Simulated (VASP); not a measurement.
## BaTiO3: relaxation of cell and atoms with PBEsol

The system is BaTiO3.

```xyz
5
Lattice="4.0060 0.0000 0.0000 0.0000 4.0060 0.0000 0.0000 0.0000 4.0060" Properties=species:S:1:pos:R:3 pbc="T T T"
Ba    2.0030    2.0030    2.0030
Ti    0.0000    0.0000    0.0000
O     2.0030    0.0000    0.0000
O     0.0000    2.0030    0.0000
O     0.0000    0.0000    2.0030
```

```json
{"Program": "VASP 6.6.1", "Task": "relaxation of cell and atoms", "Functional": "PBEsol", "Potentials or basis": "VASP PAW PBE potentials, release 64 (Ba_sv, Ti_sv, O)", "Cutoff": "600 eV", "k mesh": "8 × 8 × 8", "Occupations": "gaussian, width 0.02 eV", "Spin": "no spin polarisation", "Dipole correction": "no", "Further INCAR settings": "ALGO = Normal; EDIFF = 1e-07; IBRION = 2; EDIFFG = -0.002; NSW = 100; ISIF = 3"}
```

| Item | Value |
| --- | --- |
| Relaxed volume | 12.64 Å³/atom |
| Relaxed cell | a = 3.983 Å, b = 3.983 Å, c = 3.983 Å, α = 90.00°, β = 90.00°, γ = 90.00° |
| Space group after relaxing (to 0.1 Å) | Pm-3m (No. 221) |
| Energy gained by relaxing | 2.1 meV/atom |
| Ionic steps | 3 |
| Pressure after relaxing | 0.0 GPa |
| Band gap on the k mesh | 1.73 eV (least direct gap 1.86 eV) |

Step by step:
```csv
step,energy change (eV),largest force (eV/Å),pressure (GPa),volume (Å³)
1,0.0000,0.0000,-2.94,64.29
2,0.0001,0.0000,3.16,62.12
3,-0.0103,0.0000,0.00,63.19
```

Final structure:
```xyz
5
Lattice="3.9831 0.0000 0.0000 0.0000 3.9831 0.0000 0.0000 0.0000 3.9831" Properties=species:S:1:pos:R:3 pbc="T T T"
Ba    1.9915    1.9915    1.9915
Ti    0.0000    0.0000    0.0000
O     1.9915    0.0000    0.0000
O     0.0000    1.9915    0.0000
O     0.0000    0.0000    1.9915
```

Levels at points of the mesh, in eV from the valence-band top:
| k point | band 17 | band 18 | band 19 | band 20 | band 21 | band 22 | band 23 | band 24 |
| --- | --- | --- | --- | --- | --- | --- | --- | --- |
| (0.00, 0.00, 0.00) | -1.13 | -0.13 | -0.13 | -0.13 | 1.73 | 1.73 | 1.73 | 4.04 |
| (0.50, 0.00, 0.00) | -1.87 | -1.87 | -0.72 | -0.72 | 1.90 | 3.56 | 3.56 | 4.05 |
| (0.50, 0.50, 0.00) | -1.74 | -0.87 | -0.87 | -0.09 | 3.57 | 3.57 | 3.99 | 4.91 |
| (0.50, 0.50, 0.50) | -2.41 | 0.00 | 0.00 | 0.00 | 4.26 | 4.26 | 4.26 | 6.70 |

Wall time 4.1 min on 1 thread of Intel Xeon 8259CL, on a shared host, peak memory 0.24 GiB.

Caveat: the PAW data sets were made with another functional, which shifts forces and pressure a little; spin-orbit coupling is left out, which moves the levels of the heavy elements. A hybrid or GW would open this gap; PBEsol tends to underestimate it.
